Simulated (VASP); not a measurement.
# Zn3Ga4Ru4 (I-43m) in VASP: single point with r2SCAN

Aim: the single point of Zn3Ga4Ru4 with r2SCAN.

Program: VASP 6.6.1. These are calculated values, not measurements. Logs are shortened: lines on timing, memory, paths and dates and some standing lists are left out, and cuts for length are marked.

### 1 The cell of the first run

The structure is cubic, space group I-43m (No. 217). Conventional cell: a = 6.991 Å, b = 6.991 Å, c = 6.991 Å, α = 90.00°, β = 90.00°, γ = 90.00°. Within 3.9 Å of Zn (site symmetry -42m) lie 8 Ga at 2.90 to 3.22 Å and 8 Ru at 2.91 to 3.85 Å and 4 Zn at 3.50 Å. Within 2.7 Å of Ga (site symmetry 3m) lie 4 Ru at 2.06 to 2.47 Å. Ru (site symmetry 3m) has 4 Ga at 2.06 to 2.47 Å and 3 Ru at 2.37 Å within 2.7 Å.

### 2 Single point, r2SCAN

POSCAR reads:

```
Zn3Ga4Ru4
1.0
   -3.4953690000      3.4953690000      3.4953690000
    3.4953690000     -3.4953690000      3.4953690000
    3.4953690000      3.4953690000     -3.4953690000
Zn Ga Ru
3 4 4
Direct
    0.0000000000      0.5000000000      0.5000000000
    0.5000000000      0.0000000000      0.5000000000
    0.5000000000      0.5000000000      0.0000000000
    0.5800000000      0.5800000000      0.5800000000
    0.4200000000      0.0000000000      0.0000000000
    0.0000000000      0.0000000000      0.4200000000
    0.0000000000      0.4200000000      0.0000000000
    0.2400000000      0.2400000000      0.2400000000
    0.7600000000      0.0000000000      0.0000000000
    0.0000000000      0.0000000000      0.7600000000
    0.0000000000      0.7600000000      0.0000000000
```

INCAR.step1 reads:

```
PREC = Accurate ; ENCUT = 520
ISMEAR = -1 ; SIGMA = 0.1
LREAL = False ; LASPH = True
NELM = 80 ; NBANDS = 83
GGA = PE ; ALGO = Normal
EDIFF = 1E-4 ; LWAVE = True
LCHARG = False
```

INCAR.step2 reads:

```
PREC = Accurate ; ENCUT = 520
EDIFF = 1E-7 ; ISMEAR = -1
SIGMA = 0.1 ; LREAL = False
LASPH = True ; NELM = 80
ALGO = Normal ; ISIF = 2
LWAVE = False ; LCHARG = True
METAGGA = R2SCAN ; LMIXTAU = True
LELF = True ; LVHAR = True
NBANDS = 83 ; ISTART = 1
```

KPOINTS reads:

```
regular mesh
0
Gamma
  7 7 7
```

Potentials or basis: VASP PAW PBE potentials, release 64 (Zn, Ga_d, Ru_pv).

Run with:

```sh
> cat potpaw_PBE.64/Zn/POTCAR potpaw_PBE.64/Ga_d/POTCAR potpaw_PBE.64/Ru_pv/POTCAR > POTCAR
> cp INCAR.step1 INCAR
> mpirun -np 1 vasp_std > vasp.out
> cp INCAR.step2 INCAR
> mpirun -np 1 vasp_std > vasp.out
```

OUTCAR:

```text
PREC = Accurate
   ENCUT = 520
   EDIFF = 1E-7
   ISMEAR = -1
   LREAL = False
   LASPH = True
   NELM = 80
   ISIF = 2
   METAGGA = R2SCAN
   ISTART = 1

 ion  position               nearest neighbor table
   1  0.000  0.500  0.500-   4 2.90   5 2.90   7 2.90   6 2.90  11 2.91   8 2.91  10 2.91   9 2.91

   2  0.500  0.000  0.500-   4 2.90   7 2.90   5 2.90   6 2.90  10 2.91   8 2.91   9 2.91  11 2.91

   3  0.500  0.500  0.000-   4 2.90   6 2.90   5 2.90   7 2.90  11 2.91   8 2.91   9 2.91  10 2.91

   4  0.580  0.580  0.580-   8 2.06   9 2.47  10 2.47  11 2.47   2 2.90   3 2.90   1 2.90
   5  0.420  0.000  0.000-   9 2.06   8 2.47  10 2.47  11 2.47   2 2.90   3 2.90   1 2.90
   6  0.000  0.000  0.420-  10 2.06   9 2.47   8 2.47  11 2.47   1 2.90   2 2.90   3 2.90
   7  0.000  0.420  0.000-  11 2.06   9 2.47  10 2.47   8 2.47   1 2.90   3 2.90   2 2.90
   8  0.240  0.240  0.240-   4 2.06   9 2.37  10 2.37  11 2.37   5 2.47   6 2.47   7 2.47   2 2.91
                             3 2.91   1 2.91
   9  0.760  0.000  0.000-   5 2.06   8 2.37  10 2.37  11 2.37   4 2.47   6 2.47   7 2.47   1 2.91
                             2 2.91   3 2.91
  10  0.000  0.000  0.760-   6 2.06   8 2.37   9 2.37  11 2.37   5 2.47   4 2.47   7 2.47   3 2.91
                             1 2.91   2 2.91
  11  0.000  0.760  0.000-   7 2.06   8 2.37   9 2.37  10 2.37   5 2.47   6 2.47   4 2.47   2 2.91
                             1 2.91   3 2.91

  LATTYP: Found a body centered cubic cell.
 ALAT       =     6.9907380000

  Lattice vectors:

 A1 = (  -3.4953690000,   3.4953690000,   3.4953690000)
 A2 = (   3.4953690000,  -3.4953690000,   3.4953690000)
 A3 = (   3.4953690000,   3.4953690000,  -3.4953690000)

Analysis of symmetry for initial positions (statically):
=====================================================================
 Subroutine PRICEL returns:
 Original cell was already a primitive cell.

 Routine SETGRP: Setting up the symmetry group for a
 body centered cubic supercell.

 Subroutine GETGRP returns: Found 24 space group operations
 (whereof 24 operations were pure point group operations)
 out of a pool of 48 trial point group operations.

The static configuration has the point symmetry T_d .

Analysis of symmetry for dynamics (positions and initial velocities):
=====================================================================
 Subroutine PRICEL returns:
 Original cell was already a primitive cell.

 Routine SETGRP: Setting up the symmetry group for a
 body centered cubic supercell.

 Subroutine GETGRP returns: Found 24 space group operations
 (whereof 24 operations were pure point group operations)
 out of a pool of 48 trial point group operations.

The dynamic configuration has the point symmetry T_d .

 Subroutine INISYM returns: Found 24 space group operations
 (whereof 24 operations are pure point group operations),
 and found     1 'primitive' translations

----------------------------------------------------------------------------------------

                                     Primitive cell

  volume of cell :     170.8201

  direct lattice vectors                    reciprocal lattice vectors
    -3.495369000  3.495369000  3.495369000     0.000000000  0.143046414  0.143046414
     3.495369000 -3.495369000  3.495369000     0.143046414  0.000000000  0.143046414
     3.495369000  3.495369000 -3.495369000     0.143046414  0.143046414  0.000000000

  length of vectors
     6.054156699  6.054156699  6.054156699     0.202298178  0.202298178  0.202298178

  position of ions in fractional coordinates (direct lattice)
     0.000000000  0.500000000  0.500000000
     0.500000000  0.000000000  0.500000000
     0.500000000  0.500000000  0.000000000
     0.580000000  0.580000000  0.580000000
     0.420000000  0.000000000  0.000000000
     0.000000000  0.000000000  0.420000000
     0.000000000  0.420000000  0.000000000
     0.240000000  0.240000000  0.240000000
     0.760000000  0.000000000  0.000000000
     0.000000000  0.000000000  0.760000000
     0.000000000  0.760000000  0.000000000

  ion indices of the primitive-cell ions
   primitive index   ion index
                 1           1
                 2           2
                 3           3
                 4           4
                 5           5
                 6           6
                 7           7
                 8           8
                 9           9
                10          10
                11          11

----------------------------------------------------------------------------------------

 KPOINTS: regular mesh

Automatic generation of k-mesh.
 Grid dimensions read from file:
 generate k-points for:    7    7    7

 Generating k-lattice:

  Cartesian coordinates                     Fractional coordinates (reciprocal lattice)
     0.000000000  0.020435202  0.020435202     0.142857143  0.000000000  0.000000000
     0.020435202  0.000000000  0.020435202     0.000000000  0.142857143  0.000000000
     0.020435202  0.020435202  0.000000000     0.000000000  0.000000000  0.142857143

  Length of vectors
     0.028899740  0.028899740  0.028899740

  Shift w.r.t. Gamma in fractional coordinates (k-lattice)
     0.000000000  0.000000000  0.000000000

 Subroutine IBZKPT returns following result:
 ===========================================

 Found     20 irreducible k-points:

 Following reciprocal coordinates:
            Coordinates               Weight
  0.000000  0.000000  0.000000      1.000000
  0.142857  0.000000  0.000000     12.000000
  0.285714  0.000000  0.000000     12.000000
  0.428571  0.000000  0.000000     12.000000
  0.142857  0.142857  0.000000     24.000000
  0.285714  0.142857  0.000000     48.000000
[... 12 lines left out ...]
 -0.428571 -0.428571  0.285714      8.000000
 -0.428571  0.428571  0.428571      6.000000
   k-points           NKPTS =     20   k-points in BZ     NKDIM =     20   number of bands    NBANDS=     83
   number of dos      NEDOS =    301   number of ions     NIONS =     11
   total plane-waves  NPLWV = 110592
   dimension x,y,z NGX =    48 NGY =   48 NGZ =   48
   dimension x,y,z NGXF=    96 NGYF=   96 NGZF=   96
   ions per type =               3   4   4
   NGX,Y,Z   is equivalent  to a cutoff of  13.18, 13.18, 13.18 a.u.
   NGXF,Y,Z  is equivalent  to a cutoff of  26.36, 26.36, 26.36 a.u.
 SYSTEM =  unknown system
   PREC   = accura    normal or accurate (medium, high low for compatibility)
   ISTART =      1    job   : 0-new  1-cont  2-samecut
   ICHARG =      0    charge: 1-file 2-atom 10-const
   ISPIN  =      1    spin polarized calculation?
   LNONCOLLINEAR =      F non collinear calculations
   LSORBIT =      F    spin-orbit coupling
   LASPH  =      T    aspherical Exc in radial PAW
   ENCUT  =  520.0 eV  38.22 Ry    6.18 a.u.  11.26 11.26 11.26*2*pi/ulx,y,z
   NELM   =     80;   NELMIN=  2; NELMDL=  0     # of ELM steps
   EDIFF  = 0.1E-06   stopping-criterion for ELM
   LREAL  =      F    real-space projection
   EDIFFG = 0.1E-05   stopping-criterion for IOM
   NSW    =      0    number of steps for IOM
   IBRION =     -1    ionic relax: 0-MD 1-quasi-New 2-CG
   NFREE  =      0    steps in history (QN), initial steepest desc. (CG)
   ISIF   =      2    stress and relaxation
   ISYM   =      2    0-nonsym 1-usesym 2-fastsym
   POTIM  = 0.5000    time-step for ionic-motion
   TEBEG  =    0.0;   TEEND  =   0.0 temperature during run
   PSTRESS=    0.0 pullay stress
   NELECT =     144.0000    total number of electrons
   NUPDOWN=      -1.0000    fix difference up-down
   EMIN   =  10.00;   EMAX   =-10.00  energy-range for DOS
   EFERMI =   0.00;   METHOD = LEGACY
   ISMEAR =    -1;   SIGMA  =   0.10  broadening in eV -4-tet -1-fermi 0-gaus
   EFERMI_NEDOS =   21; number of points for ismear=-14 and -15
   IALGO  =     38    algorithm
   IMIX   =      4    mixing-type and parameters
     AMIX     =   0.40;   BMIX     =  1.00
     AMIX_MAG =   1.60;   BMIX_MAG =  1.00
  volume/ion in A,a.u.               =      15.53       104.80
  Fermi-wavevector in a.u.,A,eV,Ry     =   1.546498  2.922457 32.540447  2.391655
  Thomas-Fermi vector in A             =   2.651725
   LORBIT       =      0    0 simple, 1 ext, 2 COOP (PROOUT), +10 PAW based schemes
   METAGGA = R2SCAN    functional components
   LHFCALC =     F    Hartree Fock is set to
   AEXX    =    0.0000 exact exchange contribution
   IVDW    =     0    specifies the selected vdW correction
   LEPSILON=     F    determine dielectric tensor
   LRPA    =     F    only Hartree local field effects (RPA)
 non-spin polarized calculation
  energy-cutoff  :      520.00
  volume of cell :      170.82
 maximum number of plane-waves:      4615
 NGX is ok and might be reduce to    48

 number of electron     144.0000033 magnetization

 Free energy of the ion-electron system (eV)
  ---------------------------------------------------
  ext. energy  EPLUGINS =         0.00000000
  ---------------------------------------------------
  free energy    TOTEN  =      -165.53263173 eV

  energy without entropy =     -165.34258781  energy(sigma->0) =     -165.43760977

 E-fermi :   7.0731     XC(G=0): -13.1428

 val. band max:        7.0489875018   @ k =   0.4286   0.1429   0.0000
 cond. band min:       7.0878372311   @ k =  -0.4286   0.4286   0.2857
 fundamental gap:      0.0388497292
 Fermi energy:         7.0731267997

 k-point     1 :       0.0000    0.0000    0.0000
  band No.  band energies     occupation
      1     -38.3049      2.00000
      2     -37.4006      2.00000
      3     -37.4006      2.00000
      4     -37.4006      2.00000
      5     -37.0210      2.00000
      6     -37.0210      2.00000
[... 75 lines left out ...]
     82      12.0550      0.00000
     83      12.0550      0.00000

 k-point     2 :       0.1429    0.0000    0.0000
  band No.  band energies     occupation
      1     -38.3056      2.00000
      2     -37.4006      2.00000
      3     -37.3996      2.00000
      4     -37.3986      2.00000
      5     -37.0211      2.00000
      6     -37.0210      2.00000
[... 75 lines left out ...]
     82      11.0841      0.00000
     83      11.9046      0.00000
[... 1460 lines left out ...]
     82      11.8407      0.00000
     83      11.8510      0.00000

 k-point    20 :      -0.4286    0.4286    0.4286
  band No.  band energies     occupation
      1     -38.3112      2.00000
      2     -37.3909      2.00000
      3     -37.3909      2.00000
      4     -37.3909      2.00000
      5     -37.0212      2.00000
      6     -37.0212      2.00000
[... 75 lines left out ...]
     82      11.9146      0.00000
     83      12.2730      0.00000

------------------------ aborting loop because EDIFF is reached ----------------------------------------

  FORCE on cell =-STRESS in cart. coord.  units (eV):
  Direction    XX          YY          ZZ          XY          YZ          ZX
  --------------------------------------------------------------------------------------
  -------------------------------------------------------------------------------------
  Total       37.2468155     37.2468155     37.2468155     -0.0000000     -0.0000000     -0.0000000
  in kB      349.3499203    349.3499203    349.3499203     -0.0000000     -0.0000000     -0.0000000
  external PRESSURE =     349.3499203 kB  Pullay stress =       0.0000000 kB

 VOLUME and BASIS-vectors are now :
 -----------------------------------------------------------------------------
  energy-cutoff  :      520.00
  volume of cell :      170.82
      direct lattice vectors                 reciprocal lattice vectors
    -3.495369000  3.495369000  3.495369000     0.000000000  0.143046414  0.143046414
     3.495369000 -3.495369000  3.495369000     0.143046414  0.000000000  0.143046414
     3.495369000  3.495369000 -3.495369000     0.143046414  0.143046414  0.000000000

 POSITION                                       TOTAL-FORCE (eV/Angst)
 -----------------------------------------------------------------------------------
      3.49537      0.00000      0.00000         0.000000     -0.000000     -0.000000
      0.00000      3.49537      0.00000         0.000000     -0.000000     -0.000000
      0.00000      0.00000      3.49537         0.000000     -0.000000     -0.000000
      2.02731      2.02731      2.02731         3.172182      3.172182      3.172182
     -1.46805      1.46805      1.46805         3.172182     -3.172182     -3.172182
      1.46805      1.46805     -1.46805        -3.172182     -3.172182      3.172182
      1.46805     -1.46805      1.46805        -3.172182      3.172182     -3.172182
      0.83889      0.83889      0.83889         0.065908      0.065908      0.065908
     -2.65648      2.65648      2.65648         0.065908     -0.065908     -0.065908
      2.65648      2.65648     -2.65648        -0.065908     -0.065908      0.065908
      2.65648     -2.65648      2.65648        -0.065908      0.065908     -0.065908
 -----------------------------------------------------------------------------------
    total drift:                               -0.000002     -0.000002     -0.000010

  FREE ENERGIE OF THE ION-ELECTRON SYSTEM (eV)
  ---------------------------------------------------
  free  energy   TOTEN  =      -165.5326317250 eV

  energy  without entropy=     -165.3425878109  energy(sigma->0) =     -165.43760977
```

Run time: 26 min. Hardware: 1 thread of Intel Xeon 8481C, shared host; peak memory 0.51 GiB.

Results:

```
Free energy            : -165.5326 eV
Pressure               : 34.9 GPa
Largest force          : 5.494 eV/Å
Band gap on the k mesh : zero (bands 72 and 73 overlap by 0.41 eV)
```

Forces on the atoms (eV/Å):
```
Zn   0.000  0.000  0.000
Zn   0.000  0.000  0.000
Zn   0.000  0.000  0.000
Ga   3.172  3.172  3.172
Ga   3.172 -3.172 -3.172
Ga  -3.172 -3.172  3.172
Ga  -3.172  3.172 -3.172
Ru   0.066  0.066  0.066
Ru   0.066 -0.066 -0.066
Ru  -0.066 -0.066  0.066
Ru  -0.066  0.066 -0.066
```

Caveat: the cell stands under pressure; the PAW data sets were made with another functional, which shifts forces and pressure a little.

The gap in the log of VASP goes by the Fermi energy; the results here count the filled bands.